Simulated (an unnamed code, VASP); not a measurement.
**Two plane-wave programs on TiNi**

The input POSCAR:

```
TiNi
1.0
    2.8991255870      0.0000000000      0.0000000000
    0.0000000000      2.8991255870      0.0000000000
    0.0000000000      0.0000000000      2.8991255870
Ti Ni
1 1
Direct
    0.5000000000      0.5000000000      0.5000000000
    0.0000000000      0.0000000000      0.0000000000
```

The input INCAR.step1:

```
PREC = Accurate
ENCUT = 520
ISMEAR = 0
SIGMA = 0.1
LREAL = False
LASPH = True
NELM = 100
NBANDS = 18
GGA = PE
ALGO = Normal
EDIFF = 1E-4
LWAVE = True
LCHARG = False
```

Contents of INCAR.step2:

```
PREC = Accurate
ENCUT = 520
EDIFF = 1E-7
ISMEAR = 0
SIGMA = 0.1
LREAL = False
LASPH = True
NELM = 100
ALGO = Normal
ISIF = 2
LWAVE = False
LCHARG = False
METAGGA = R2SCAN
LMIXTAU = True
NBANDS = 18
ISTART = 1
```

File KPOINTS:

```
Automatic mesh
0
Gamma
  18 18 18
```

Input for the unnamed code:

```yaml
crystal:
  lattice:
    - [2.899125587, 0.0, 0.0]
    - [0.0, 2.899125587, 0.0]
    - [0.0, 0.0, 2.899125587]
  atoms:
    - { symbol: Ti, position: [0.5, 0.5, 0.5] }
    - { symbol: Ni, position: [0.0, 0.0, 0.0] }
basis:
  ecutwfc: 500
kpoints:
  mp_grid: { grid: [18, 18, 18] }
hamiltonian:
  xc: r2scan
scf:
  occupations: { method: gaussian, width: 0.1 }
output:
  forces: true
  stress: true
  eigenvalues: true
```

Change from the starting cell: equal strain along all axes, cell held, atoms relaxed: -3.0 %.

Alike in both runs: task single point; functional r2SCAN; k mesh 18 × 18 × 18; occupations gaussian, width 0.1 eV; no spin polarisation.

|  | VASP | unnamed code |
| --- | --- | --- |
| version | VASP 6.6.1 | unnamed code |
| potentials or method | VASP PAW PBE potentials, release 64 (Ti_sv, Ni), cutoff 520 eV | scalar-relativistic, plane waves, PAW |
| valence electrons in the cell | 22 | 30 |

|  | VASP | unnamed code | unnamed code less VASP |
| --- | --- | --- | --- |
| gap on the k mesh at the Fermi level (eV) | none | none | - |
| pressure (GPa) | 19.6 | 19.0 | -0.61 |

VASP's potentials were made for PBE, not for r2SCAN. A gap of «none» marks a metal or a gap that the smearing closes. VASP's potentials hold 22 valence electrons a cell and the unnamed code's 30, so a difference there can come from the potentials and not from the codes.

How long it took:

|  | unnamed code | VASP |
| --- | --- | --- |
| wall time | 9.5 s | not given |
| run on | 1 thread | 1 core |
| processor | Intel Xeon Platinum 8488C (Sapphire Rapids) | Intel Xeon Platinum 8259CL (Skylake/Cascade Lake) |
| launch command | `dft run input.yaml --threads 1 --pin off --max-ram 2560MiB --backend cpu --events-out ev --progress --plain --runs-dir out` | `mpirun -np 1 vasp_std > vasp.out` |

Each run was timed once on a shared host, so it is rough. A time includes anything else that the run computed. The unnamed code was a development build. These times show the scale of the cost.
